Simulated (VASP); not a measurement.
A run of VASP 6.6.1 is set up as follows.

The input POSCAR:

```
LiF
1.0
    1.9948982328      1.9948982328      0.0000000000
   -1.9948982328      1.9948982328      0.0000000000
    0.0000000000      1.9948982328      1.9948982328
Li F
1 1
Direct
    0.0000000000      0.0000000000      0.0000000000
    0.5000000000      0.5000000000      0.0000000000
```

File INCAR.step1:

```
SYSTEM = LiF
PREC = Accurate
ENCUT = 830
ISMEAR = 0
SIGMA = 0.01
LREAL = .FALSE.
LASPH = .TRUE.
NELM = 120
NBANDS = 12
GGA = PE
ALGO = Normal
EDIFF = 1E-5
LWAVE = .TRUE.
LCHARG = .FALSE.
GGA_COMPAT = .FALSE.
```

INCAR.step2

```
SYSTEM = LiF
PREC = Accurate
ENCUT = 830
EDIFF = 1E-6
ISMEAR = 0
SIGMA = 0.01
LREAL = .FALSE.
LASPH = .TRUE.
NELM = 120
ALGO = Normal
ISIF = 2
LWAVE = .FALSE.
LCHARG = .FALSE.
METAGGA = R2SCAN
LMIXTAU = .TRUE.
NBANDS = 12
ISTART = 1
GGA_COMPAT = .FALSE.
```

The input KPOINTS:

```
Automatic mesh
0
G
  10 10 10
  0 0 0
```

Potentials or basis: VASP PAW PBE potentials, release 64 (Li_sv, F).

The run is started by

```bash
$ cat potpaw_PBE.64/Li_sv/POTCAR potpaw_PBE.64/F/POTCAR > POTCAR
$ cp INCAR.step1 INCAR
$ mpirun -np 1 vasp_std > vasp.out
$ cp INCAR.step2 INCAR
$ mpirun -np 1 vasp_std > vasp.out
```

Task: Estimate the band gap on the k mesh.

Result: 10.54 eV.

Task: What does it give for the pressure?

Result: -0.3 GPa.

Caveat: the PAW data sets were made with another functional, which shifts forces and pressure a little. A k mesh can miss the band edges.

The r2SCAN single point behind this (2 atoms in its input) took 57 s (wall time) on one MPI rank of Intel Xeon Platinum 8375C (Ice Lake). The host was shared, so the time is rough.
